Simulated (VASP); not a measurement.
Input of a VASP 6.6.1 run:

POSCAR

```
NaCl
1.0
    0.0000000000      2.8725698300      2.8725698300
    2.8725698300      0.0000000000      2.8725698300
    2.8725698300      2.8725698300      0.0000000000
Na Cl
1 1
Direct
    0.0000000000      0.0000000000      0.0000000000
    0.5000000000      0.5000000000      0.5000000000
```

File INCAR.step1:

```
ALGO = Normal ; EDIFF = 1E-5
ENCUT = 550 ; GGA = PE
GGA_COMPAT = False ; ISMEAR = -1
LASPH = True ; LCHARG = False
LREAL = False ; LWAVE = True
NBANDS = 14 ; NELM = 120
PREC = Accurate ; SIGMA = 0.1
```

File INCAR.step2:

```
ALGO = Normal ; EDIFF = 1E-6
ENCUT = 550 ; GGA_COMPAT = False
ISIF = 2 ; ISMEAR = -1
ISTART = 1 ; LASPH = True
LCHARG = False ; LMIXTAU = True
LREAL = False ; LWAVE = False
METAGGA = R2SCAN ; NBANDS = 14
NELM = 120 ; PREC = Accurate
SIGMA = 0.1
```

KPOINTS

```
k-points
0
Gamma
  8 8 8
```

Potentials or basis: VASP PAW PBE potentials, release 64 (Na_pv, Cl).

Launch:

```bash
$ cat potpaw_PBE.64/Na_pv/POTCAR potpaw_PBE.64/Cl/POTCAR > POTCAR
$ cp INCAR.step1 INCAR
$ mpirun -np 1 vasp_std > vasp.out
$ cp INCAR.step2 INCAR
$ mpirun -np 1 vasp_std > vasp.out
```

(1) Estimate the band gap on the k mesh.

(2) Predict the pressure.

Answers

(1) 5.70 eV.

(2) -1.9 GPa.

Caveat: the PAW data sets were made with another functional, which shifts forces and pressure a little.

Cost: the r2SCAN single point behind this (2 atoms in its input) took 59 s of wall time on one MPI rank of Intel Xeon 8481C. The host was shared with other jobs.
